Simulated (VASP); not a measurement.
# Fe (Im-3m) in VASP: single point with LDA

Aim: the single point of Fe with LDA.

Program: VASP 6.6.1. These are calculated values, not measurements. Logs are shortened: lines on timing, memory, paths and dates and some standing lists are left out, and cuts for length are marked.

**1. The cell of the first run**

Symmetry: Im-3m, No. 229, cubic system. Conventional cell: a = 2.750 Å, b = 2.750 Å, c = 2.750 Å, α = 90.00°, β = 90.00°, γ = 90.00°. Within 3.1 Å of Fe (site symmetry m-3m) lie 14 Fe at 2.38 to 2.75 Å.

**2. Single point, LDA, collinear spin, ferromagnetic start**

Input file INCAR:

```
SYSTEM = Fe
ALGO = Normal
EDIFF = 1E-6
ENCUT = 600
GGA_COMPAT = .False.
ISIF = 2
ISMEAR = 0
ISPIN = 2
LASPH = .True.
LCHARG = .False.
LMAXMIX = 4
LORBIT = 11
LREAL = .False.
LWAVE = .False.
MAGMOM = 2.22
NBANDS = 14
NELM = 200
PREC = Accurate
SIGMA = 0.1
```

Input file KPOINTS:

```
k-points
0
Gamma
  22 22 22
  0 0 0
```

Input file POSCAR:

```
Fe
1.0
   -1.3751978384      1.3751978384      1.3751978384
    1.3751978384     -1.3751978384      1.3751978384
    1.3751978384      1.3751978384     -1.3751978384
Fe
1
Direct
    0.0000000000      0.0000000000      0.0000000000
```

Potentials or basis: VASP PAW LDA potentials, release 64 (Fe).

The run is started by

```
$ cat potpaw_LDA.64/Fe/POTCAR > POTCAR
$ mpirun -np 1 vasp_std > vasp.out
```

OUTCAR:

```text
SYSTEM = Fe
   EDIFF = 1E-6
   ENCUT = 600
   ISIF = 2
   ISMEAR = 0
   ISPIN = 2
   LASPH = .True.
   LORBIT = 11
   LREAL = .False.
   NELM = 200
   PREC = Accurate

 ion  position               nearest neighbor table
   1  0.000  0.000  0.000-

  LATTYP: Found a body centered cubic cell.
 ALAT       =     2.7503956768

  Lattice vectors:

 A1 = (  -1.3751978384,   1.3751978384,   1.3751978384)
 A2 = (   1.3751978384,  -1.3751978384,   1.3751978384)
 A3 = (   1.3751978384,   1.3751978384,  -1.3751978384)

Analysis of symmetry for initial positions (statically):
=====================================================================
 Subroutine PRICEL returns:
 Original cell was already a primitive cell.

 Routine SETGRP: Setting up the symmetry group for a
 body centered cubic supercell.

 Subroutine GETGRP returns: Found 48 space group operations
 (whereof 48 operations were pure point group operations)
 out of a pool of 48 trial point group operations.

The static configuration has the point symmetry O_h .

Analysis of symmetry for dynamics (positions and initial velocities):
=====================================================================
 Subroutine PRICEL returns:
 Original cell was already a primitive cell.

 Routine SETGRP: Setting up the symmetry group for a
 body centered cubic supercell.

 Subroutine GETGRP returns: Found 48 space group operations
 (whereof 48 operations were pure point group operations)
 out of a pool of 48 trial point group operations.

The dynamic configuration has the point symmetry O_h .

Analysis of structural, dynamic, and magnetic symmetry:
=====================================================================
 Subroutine PRICEL returns:
 Original cell was already a primitive cell.

 Routine SETGRP: Setting up the symmetry group for a
 body centered cubic supercell.

 Subroutine GETGRP returns: Found 48 space group operations
 (whereof 48 operations were pure point group operations)
 out of a pool of 48 trial point group operations.

The overall configuration has the point symmetry O_h .

 Subroutine INISYM returns: Found 48 space group operations
 (whereof 48 operations are pure point group operations),
 and found     1 'primitive' translations

----------------------------------------------------------------------------------------

                                     Primitive cell

  volume of cell :      10.4029

  direct lattice vectors                    reciprocal lattice vectors
    -1.375197838  1.375197838  1.375197838     0.000000000  0.363584050  0.363584050
     1.375197838 -1.375197838  1.375197838     0.363584050  0.000000000  0.363584050
     1.375197838  1.375197838 -1.375197838     0.363584050  0.363584050  0.000000000

  length of vectors
     2.381912527  2.381912527  2.381912527     0.514185495  0.514185495  0.514185495

  position of ions in fractional coordinates (direct lattice)
     0.000000000  0.000000000  0.000000000

  ion indices of the primitive-cell ions
   primitive index   ion index
                 1           1

----------------------------------------------------------------------------------------

 KPOINTS: k-points

Automatic generation of k-mesh.
 Grid dimensions read from file:
 generate k-points for:   22   22   22

 Generating k-lattice:

  Cartesian coordinates                     Fractional coordinates (reciprocal lattice)
     0.000000000  0.016526548  0.016526548     0.045454545  0.000000000  0.000000000
     0.016526548  0.000000000  0.016526548     0.000000000  0.045454545  0.000000000
     0.016526548  0.016526548  0.000000000     0.000000000  0.000000000  0.045454545

  Length of vectors
     0.023372068  0.023372068  0.023372068

  Shift w.r.t. Gamma in fractional coordinates (k-lattice)
     0.000000000  0.000000000  0.000000000

 Subroutine IBZKPT returns following result:
 ===========================================

 Found    328 irreducible k-points:

 Following reciprocal coordinates:
            Coordinates               Weight
  0.000000  0.000000  0.000000      1.000000
  0.045455  0.000000  0.000000     12.000000
  0.090909  0.000000  0.000000     12.000000
  0.136364  0.000000  0.000000     12.000000
  0.181818  0.000000  0.000000     12.000000
  0.227273  0.000000  0.000000     12.000000
[... 16 lines left out ...]
  0.090909  0.090909  0.000000     24.000000
  0.136364  0.090909  0.000000     48.000000
 [... further k-points ...]
   k-points           NKPTS =    328   k-points in BZ     NKDIM =    328   number of bands    NBANDS=     14
   number of dos      NEDOS =    301   number of ions     NIONS =      1
   total plane-waves  NPLWV =   8000
   dimension x,y,z NGX =    20 NGY =   20 NGZ =   20
   dimension x,y,z NGXF=    40 NGYF=   40 NGZF=   40
   ions per type =               1
   NGX,Y,Z   is equivalent  to a cutoff of  13.96, 13.96, 13.96 a.u.
   NGXF,Y,Z  is equivalent  to a cutoff of  27.92, 27.92, 27.92 a.u.
 SYSTEM =  Fe
   PREC   = accura    normal or accurate (medium, high low for compatibility)
   ISTART =      0    job   : 0-new  1-cont  2-samecut
   ICHARG =      2    charge: 1-file 2-atom 10-const
   ISPIN  =      2    spin polarized calculation?
   LNONCOLLINEAR =      F non collinear calculations
   LSORBIT =      F    spin-orbit coupling
   LASPH  =      T    aspherical Exc in radial PAW
   ENCUT  =  600.0 eV  44.10 Ry    6.64 a.u.   4.76  4.76  4.76*2*pi/ulx,y,z
   NELM   =    200;   NELMIN=  2; NELMDL= -5     # of ELM steps
   EDIFF  = 0.1E-05   stopping-criterion for ELM
   LREAL  =      F    real-space projection
   EDIFFG = 0.1E-04   stopping-criterion for IOM
   NSW    =      0    number of steps for IOM
   IBRION =     -1    ionic relax: 0-MD 1-quasi-New 2-CG
   NFREE  =      0    steps in history (QN), initial steepest desc. (CG)
   ISIF   =      2    stress and relaxation
   ISYM   =      2    0-nonsym 1-usesym 2-fastsym
   POTIM  = 0.5000    time-step for ionic-motion
   TEBEG  =    0.0;   TEEND  =   0.0 temperature during run
   PSTRESS=    0.0 pullay stress
   NELECT =       8.0000    total number of electrons
   NUPDOWN=      -1.0000    fix difference up-down
   EMIN   =  10.00;   EMAX   =-10.00  energy-range for DOS
   EFERMI =   0.00;   METHOD = LEGACY
   ISMEAR =     0;   SIGMA  =   0.10  broadening in eV -4-tet -1-fermi 0-gaus
   EFERMI_NEDOS =   21; number of points for ismear=-14 and -15
   IALGO  =     38    algorithm
   IMIX   =      4    mixing-type and parameters
     AMIX     =   0.40;   BMIX     =  1.00
     AMIX_MAG =   1.60;   BMIX_MAG =  1.00
  volume/ion in A,a.u.               =      10.40        70.20
  Fermi-wavevector in a.u.,A,eV,Ry     =   1.499868  2.834339 30.607713  2.249603
  Thomas-Fermi vector in A             =   2.611442
   LORBIT       =     11    0 simple, 1 ext, 2 COOP (PROOUT), +10 PAW based schemes
   GGA     = CA    functional components
   LHFCALC =     F    Hartree Fock is set to
   AEXX    =    0.0000 exact exchange contribution
   IVDW    =     0    specifies the selected vdW correction
   LEPSILON=     F    determine dielectric tensor
   LRPA    =     F    only Hartree local field effects (RPA)
 spin polarized calculation
 Gauss-broadening in eV      SIGMA  =   0.10
  energy-cutoff  :      600.00
  volume of cell :       10.40
 maximum number of plane-waves:       370
   NGX =  9   NGY =  9   NGZ =  9

 number of electron       7.9999995 magnetization       1.9506325

 Free energy of the ion-electron system (eV)
  ---------------------------------------------------
  ext. energy  EPLUGINS =         0.00000000
  ---------------------------------------------------
  free energy    TOTEN  =        -9.22518628 eV

  energy without entropy =       -9.21945681  energy(sigma->0) =       -9.22232155

 E-fermi :   6.7079     XC(G=0): -13.9212

 val. band max:        6.7075548770   @ k =  -0.3182   0.3182   0.1818
 cond. band min:       6.7128861892   @ k =   0.2273   0.0909   0.0455
 fundamental gap:      0.0053313122
 Fermi energy:         6.7078887410

 spin component 1

 k-point     1 :       0.0000    0.0000    0.0000
  band No.  band energies     occupation
      1      -2.3873      1.00000
      2       4.2111      1.00000
      3       4.2111      1.00000
      4       4.2111      1.00000
      5       5.7578      1.00000
      6       5.7578      1.00000
      7      32.3847      0.00000
      8      32.3847      0.00000
      9      32.3847      0.00000
     10      38.1258      0.00000
     11      38.1258      0.00000
     12      40.8067      0.00000
     13      40.8067      0.00000
     14      40.8067      0.00000
[... 375 lines left out ...]
 k-point    24 :       0.1364    0.0909    0.0000
  band No.  band energies     occupation
      1      -0.7599      1.00000
      2       3.8267      1.00000
      3       3.9467      1.00000
      4       5.2216      1.00000
      5       5.4363      1.00000
      6       5.8594      1.00000
      7      26.5970      0.00000
      8      28.3668      0.00000
      9      32.7211      0.00000
     10      33.1576      0.00000
     11      37.0906      0.00000
     12      38.7095      0.00000
     13      42.7229      0.00000
     14      42.7711      0.00000

 [... further k-points ...]

 spin component 2

 k-point     1 :       0.0000    0.0000    0.0000
  band No.  band energies     occupation
      1      -2.0153      1.00000
      2       5.7934      1.00000
      3       5.7934      1.00000
      4       5.7934      1.00000
      5       7.8547      0.00000
      6       7.8547      0.00000
      7      32.5566      0.00000
      8      32.5566      0.00000
      9      32.5566      0.00000
     10      38.6004      0.00000
     11      38.6004      0.00000
     12      41.5846      0.00000
     13      41.5846      0.00000
     14      41.5846      0.00000
[... 375 lines left out ...]
 k-point    24 :       0.1364    0.0909    0.0000
  band No.  band energies     occupation
      1      -0.3633      1.00000
      2       5.3513      1.00000
      3       5.4793      1.00000
      4       6.8580      0.01685
      5       7.4450      0.00000
      6       7.9643      0.00000
      7      27.2111      0.00000
      8      28.8930      0.00000
      9      33.1134      0.00000
     10      33.7926      0.00000
     11      37.5689      0.00000
     12      39.3486      0.00000
     13      43.1913      0.00000
     14      43.4119      0.00000

 [... further k-points ...]
[... 5 lines left out ...]
  --------------------------------------------------------------------------------------
  -------------------------------------------------------------------------------------
  Total       -0.0734340     -0.0734340     -0.0734340      0.0000000      0.0000000     -0.0000000
  in kB      -11.3097297    -11.3097297    -11.3097297      0.0000000      0.0000000     -0.0000000
  external PRESSURE =     -11.3097297 kB  Pullay stress =       0.0000000 kB

 VOLUME and BASIS-vectors are now :
 -----------------------------------------------------------------------------
  energy-cutoff  :      600.00
  volume of cell :       10.40
      direct lattice vectors                 reciprocal lattice vectors
    -1.375197838  1.375197838  1.375197838     0.000000000  0.363584050  0.363584050
     1.375197838 -1.375197838  1.375197838     0.363584050  0.000000000  0.363584050
     1.375197838  1.375197838 -1.375197838     0.363584050  0.363584050  0.000000000

 POSITION                                       TOTAL-FORCE (eV/Angst)
 -----------------------------------------------------------------------------------
      0.00000      0.00000      0.00000         0.000000     -0.000000     -0.000000
 -----------------------------------------------------------------------------------
    total drift:                                0.000000     -0.000000      0.000000

  FREE ENERGIE OF THE ION-ELECTRON SYSTEM (eV)
  ---------------------------------------------------
  free  energy   TOTEN  =        -9.2251862836 eV

  energy  without entropy=       -9.2194568134  energy(sigma->0) =       -9.22232155

 total charge

# of ion       s       p       d       tot
------------------------------------------
    1        0.527   0.616   6.333   7.476

 magnetization (x)

# of ion       s       p       d       tot
------------------------------------------
    1       -0.009  -0.034   1.961   1.918
```

Run time: 54 s. Hardware: 1 thread of Intel Xeon (Emerald Rapids), shared host; peak memory 0.2 GiB.

What came out:

```yaml
Free_energy: -9.2252 eV
Pressure: -1.1 GPa
Net_moment: 1.95 μB per cell
Site_moments: Fe +1.92 μB
Valence_electrons_inside_the_program's_atomic_spheres: Fe 7.48
```

Levels at points of the mesh, in eV from the Fermi level:
Spin up:
```
           k point  band 2  band 3  band 4  band 5  band 6  band 7  band 8  band 9
(0.00, 0.00, 0.00)   -2.50   -2.50   -2.50   -0.95   -0.95   25.68   25.68   25.68
(0.50, 0.00, 0.00)   -3.76   -0.91   -0.72    0.36    0.63    8.15   18.95   21.43
(0.50, 0.50, 0.50)   -5.37    0.31    0.31    0.31   10.39   10.39   10.39   16.58
```
Spin down:
| k point | band 1 | band 2 | band 3 | band 4 | band 5 | band 6 | band 7 | band 8 |
| --- | --- | --- | --- | --- | --- | --- | --- | --- |
| (0.00, 0.00, 0.00) | -8.72 | -0.91 | -0.91 | -0.91 | 1.15 | 1.15 | 25.85 | 25.85 |
| (0.50, 0.00, 0.00) | -4.35 | -2.33 | 0.73 | 1.06 | 1.43 | 2.46 | 9.37 | 19.25 |
| (0.50, 0.50, 0.50) | -3.94 | -3.94 | 2.12 | 2.12 | 2.12 | 10.84 | 10.84 | 10.84 |
